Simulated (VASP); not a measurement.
# BiN in VASP: notebook, part 2 of 2

VASP 6.6.1. The steps go on from the part before.

## (4) Relaxation of cell and atoms, PBE

The input, INCAR:

```
ALGO     = Normal         # electronic algorithm
EDIFF    = 1E-7           # SCF threshold, eV
EDIFFG   = -0.01          # ionic threshold
ENCUT    = 600            # plane-wave cutoff, eV
GGA      = PE             # functional
GGA_COMPAT= False        
IBRION   = 2              # ionic algorithm
ISIF     = 3              # what is computed and relaxed
ISMEAR   = 0              # smearing method
LASPH    = True           # aspherical terms in the spheres
LCHARG   = False          # write CHGCAR
LREAL    = False          # projectors in reciprocal space
LWAVE    = False          # write WAVECAR
NELM     = 120            # most SCF steps
NELMIN   = 4            
NSW      = 100            # ionic steps
PREC     = Accurate       # precision mode
SIGMA    = 0.02           # smearing width, eV
```

The input, KPOINTS:

```
k-points
0
Gamma
  10 10 10
```

The input, POSCAR:

```
BiN
1.0
    0.0000000000      2.5653679709      2.5653679709
    2.5653679709      0.0000000000      2.5653679709
    2.5653679709      2.5653679709      0.0000000000
Bi N
1 1
Direct
    0.5000000000      0.5000000000      0.5000000000
    0.0000000000      0.0000000000      0.0000000000
```

Potentials or basis: VASP PAW PBE potentials, release 64 (Bi_d, N).

The run is started by

```
cat potpaw_PBE.64/Bi_d/POTCAR potpaw_PBE.64/N/POTCAR > POTCAR
mpirun -np 1 vasp_std > vasp.out
```

OUTCAR:

```text
EDIFF = 1E-7
   EDIFFG = -0.01
   ENCUT = 600
   GGA = PE
   IBRION = 2
   ISIF = 3
   ISMEAR = 0
   LASPH = True
   LREAL = False
   NELM = 120
   NELMIN = 4
   NSW = 100
   PREC = Accurate

 ion  position               nearest neighbor table
   1  0.500  0.500  0.500-   2 2.57   2 2.57   2 2.57   2 2.57   2 2.57   2 2.57
   2  0.000  0.000  0.000-   1 2.57   1 2.57   1 2.57   1 2.57   1 2.57   1 2.57

  LATTYP: Found a face centered cubic cell.
 ALAT       =     5.1307359418

  Lattice vectors:

 A1 = (   0.0000000000,   2.5653679709,   2.5653679709)
 A2 = (   2.5653679709,   0.0000000000,   2.5653679709)
 A3 = (   2.5653679709,   2.5653679709,   0.0000000000)

Analysis of symmetry for initial positions (statically):
=====================================================================
 Subroutine PRICEL returns:
 Original cell was already a primitive cell.

 Routine SETGRP: Setting up the symmetry group for a
 face centered cubic supercell.

 Subroutine GETGRP returns: Found 48 space group operations
 (whereof 48 operations were pure point group operations)
 out of a pool of 48 trial point group operations.

The static configuration has the point symmetry O_h .

Analysis of symmetry for dynamics (positions and initial velocities):
=====================================================================
 Subroutine PRICEL returns:
 Original cell was already a primitive cell.

 Routine SETGRP: Setting up the symmetry group for a
 face centered cubic supercell.

 Subroutine GETGRP returns: Found 48 space group operations
 (whereof 48 operations were pure point group operations)
 out of a pool of 48 trial point group operations.

The dynamic configuration has the point symmetry O_h .

 Subroutine INISYM returns: Found 48 space group operations
 (whereof 48 operations are pure point group operations),
 and found     1 'primitive' translations

----------------------------------------------------------------------------------------

                                     Primitive cell

  volume of cell :      33.7660

  direct lattice vectors                    reciprocal lattice vectors
     0.000000000  2.565367971  2.565367971    -0.194903813  0.194903813  0.194903813
     2.565367971  0.000000000  2.565367971     0.194903813 -0.194903813  0.194903813
     2.565367971  2.565367971  0.000000000     0.194903813  0.194903813 -0.194903813

  length of vectors
     3.627978177  3.627978177  3.627978177     0.337583307  0.337583307  0.337583307

  position of ions in fractional coordinates (direct lattice)
     0.500000000  0.500000000  0.500000000
     0.000000000  0.000000000  0.000000000

  ion indices of the primitive-cell ions
   primitive index   ion index
                 1           1
                 2           2

----------------------------------------------------------------------------------------

 KPOINTS: k-points

Automatic generation of k-mesh.
 Grid dimensions read from file:
 generate k-points for:   10   10   10

 Generating k-lattice:

  Cartesian coordinates                     Fractional coordinates (reciprocal lattice)
    -0.019490381  0.019490381  0.019490381     0.100000000  0.000000000  0.000000000
     0.019490381 -0.019490381  0.019490381     0.000000000  0.100000000  0.000000000
     0.019490381  0.019490381 -0.019490381     0.000000000  0.000000000  0.100000000

[... 53 lines left out ...]
   LASPH  =      T    aspherical Exc in radial PAW
   ENCUT  =  600.0 eV  44.10 Ry    6.64 a.u.   7.25  7.25  7.25*2*pi/ulx,y,z
   NELM   =    120;   NELMIN=  4; NELMDL= -5     # of ELM steps
   EDIFF  = 0.1E-06   stopping-criterion for ELM
   LREAL  =      F    real-space projection
   EDIFFG = -.1E-01   stopping-criterion for IOM
   NSW    =    100    number of steps for IOM
   IBRION =      2    ionic relax: 0-MD 1-quasi-New 2-CG
   NFREE  =      1    steps in history (QN), initial steepest desc. (CG)
   ISIF   =      3    stress and relaxation
   ISYM   =      2    0-nonsym 1-usesym 2-fastsym
   POTIM  = 0.5000    time-step for ionic-motion
   TEBEG  =    0.0;   TEEND  =   0.0 temperature during run
   PSTRESS=    0.0 pullay stress
   NELECT =      20.0000    total number of electrons
   NUPDOWN=      -1.0000    fix difference up-down
   EMIN   =  10.00;   EMAX   =-10.00  energy-range for DOS
   EFERMI =   0.00;   METHOD = LEGACY
   ISMEAR =     0;   SIGMA  =   0.02  broadening in eV -4-tet -1-fermi 0-gaus
   EFERMI_NEDOS =   21; number of points for ismear=-14 and -15
   IALGO  =     38    algorithm
   IMIX   =      4    mixing-type and parameters
     AMIX     =   0.40;   BMIX     =  1.00
     AMIX_MAG =   1.60;   BMIX_MAG =  1.00
  volume/ion in A,a.u.               =      16.88       113.93
  Fermi-wavevector in a.u.,A,eV,Ry     =   1.374860  2.598109 25.718279  1.890240
  Thomas-Fermi vector in A             =   2.500248
   LORBIT       =      0    0 simple, 1 ext, 2 COOP (PROOUT), +10 PAW based schemes
   GGA     = PE    functional components
   LHFCALC =     F    Hartree Fock is set to
   AEXX    =    0.0000 exact exchange contribution
   IVDW    =     0    specifies the selected vdW correction
   LEPSILON=     F    determine dielectric tensor
   LRPA    =     F    only Hartree local field effects (RPA)
 conjugate gradient relaxation of ions
 non-spin polarized calculation
 Gauss-broadening in eV      SIGMA  =   0.02
  energy-cutoff  :      600.00
  volume of cell :       33.77
 maximum number of plane-waves:      1158
 NGX is ok and might be reduce to    30
   NGX = 15   NGY = 15   NGZ = 15

--------------------------------------- Ionic step        1  -------------------------------------------

 number of electron      20.0000001 magnetization

 Free energy of the ion-electron system (eV)
  ---------------------------------------------------
  ext. energy  EPLUGINS =         0.00000000
  ---------------------------------------------------
  free energy    TOTEN  =       -10.68898172 eV

  energy without entropy =      -10.68898172  energy(sigma->0) =      -10.68898172

------------------------ aborting loop because EDIFF is reached ----------------------------------------

  FORCE on cell =-STRESS in cart. coord.  units (eV):
  Direction    XX          YY          ZZ          XY          YZ          ZX
  --------------------------------------------------------------------------------------
  -------------------------------------------------------------------------------------
  Total        0.2436293      0.2436293      0.2436293      0.0000000     -0.0000000      0.0000000
  in kB       11.5600872     11.5600872     11.5600872      0.0000000     -0.0000000      0.0000000
  external PRESSURE =      11.5600872 kB  Pullay stress =       0.0000000 kB
[... 59 lines left out ...]
--------------------------------------- Ionic step        3  -------------------------------------------

 number of electron      20.0000000 magnetization

 Free energy of the ion-electron system (eV)
  ---------------------------------------------------
  ext. energy  EPLUGINS =         0.00000000
  ---------------------------------------------------
  free energy    TOTEN  =       -10.69010441 eV

  energy without entropy =      -10.69010441  energy(sigma->0) =      -10.69010441

 E-fermi :   8.6945     XC(G=0): -11.2201

 val. band max:        8.6129548382   @ k =  -0.4000   0.1000   0.0000
 cond. band min:       8.7766105437   @ k =  -0.4000   0.1000   0.0000
 fundamental gap:      0.1636557054
 Fermi energy:         8.6944886068

 k-point     1 :       0.0000    0.0000    0.0000
  band No.  band energies     occupation
      1     -14.3897      2.00000
      2     -14.3897      2.00000
      3     -14.3897      2.00000
      4     -14.3043      2.00000
      5     -14.3043      2.00000
      6      -7.5974      2.00000
      7       1.3652      2.00000
      8       6.5689      2.00000
      9       6.5689      2.00000
     10       6.5689      2.00000
     11      14.8919      0.00000
     12      14.8919      0.00000
     13      14.8919      0.00000
     14      17.7310      0.00000
[... 377 lines left out ...]
      1     -14.4263      2.00000
      2     -14.4108      2.00000
      3     -14.3009      2.00000
      4     -14.2977      2.00000
      5     -14.2629      2.00000
      6      -5.4031      2.00000
      7      -0.6720      2.00000
      8       4.3572      2.00000
      9       5.2358      2.00000
     10       5.4399      2.00000
     11      12.1807      0.00000
     12      13.3036      0.00000
     13      14.0602      0.00000
     14      15.0119      0.00000

 [... further k-points ...]

------------------------ aborting loop because EDIFF is reached ----------------------------------------

  FORCE on cell =-STRESS in cart. coord.  units (eV):
  Direction    XX          YY          ZZ          XY          YZ          ZX
  --------------------------------------------------------------------------------------
  -------------------------------------------------------------------------------------
  Total        0.0007931      0.0007931      0.0007931      0.0000000      0.0000000      0.0000000
  in kB        0.0372866      0.0372866      0.0372866      0.0000000      0.0000000      0.0000000
  external PRESSURE =       0.0372866 kB  Pullay stress =       0.0000000 kB
[... 17 lines left out ...]
  FREE ENERGIE OF THE ION-ELECTRON SYSTEM (eV)
  ---------------------------------------------------
  free  energy   TOTEN  =       -10.6901044132 eV

  energy  without entropy=      -10.6901044132  energy(sigma->0) =      -10.69010441

 reached required accuracy - stopping structural energy minimisation
```

Run time: 2 min. Hardware: 1 thread of Intel Xeon 8481C, shared host; peak memory 0.19 GiB.

What came out:

- Free energy: -10.6901 eV
- Relaxed volume: 17.04 Å³/atom
- Relaxed cell: a = 3.639 Å, b = 3.639 Å, c = 3.639 Å, α = 60.00°, β = 60.00°, γ = 60.00°
- Space group after relaxing (to 0.1 Å): Fm-3m (No. 225)
- Energy gained by relaxing: 0.6 meV/atom
- Ionic steps: 3
- Pressure after relaxing: 0.0 GPa
- Band gap on the k mesh: 0.16 eV

Step by step:
```
step  energy change (eV)  largest force (eV/Å)  pressure (GPa)  volume (Å³)
   1              0.0000                0.0000            1.16        33.77
   2             -0.0002                0.0000           -0.99        34.36
   3             -0.0011                0.0000            0.00        34.08
```

Final structure:
```
CELL_PARAMETERS angstrom
0.00000 2.57331 2.57331
2.57331 0.00000 2.57331
2.57331 2.57331 0.00000
ATOMIC_POSITIONS crystal
Bi 0.50000 0.50000 0.50000
N 0.00000 0.00000 0.00000
```

Caveat: spin-orbit coupling is left out, which moves the levels of the heavy elements. A k mesh can miss the band edges.

## (5) Overview

| task | cell | k mesh | smearing | gap on the mesh (eV) | pressure (GPa) |
| --- | --- | --- | --- | --- | --- |
| single point | a = 3.655, b = 3.655, c = 6.260 Å, angles 107.0, 107.0, 59.4°, 4 atoms, atomic positions A | 4 × 4 × 3 | gaussian 0.15 eV | 0.32 | -0.1 |
| single point | a = 3.638 Å, angles 60.0°, 2 atoms, atomic positions B | 12 × 12 × 12 | gaussian 0.01 eV | 0.17 | 0.0 |
| relaxation of cell and atoms | relaxed from a = 3.628 Å, angles 60.0°, 2 atoms, atomic positions B | 10 × 10 × 10 | gaussian 0.02 eV | 0.16 | 0.0 |

Alike in all rows: level PBE; potentials or basis VASP PAW PBE potentials, release 64 (Bi_d, N); no spin polarisation; cutoff (eV) 600.

Caveats: some runs use coarse meshes; spin-orbit coupling is left out, which moves the levels of the heavy elements.

Absolute energies hang on the potentials; compare differences alone.
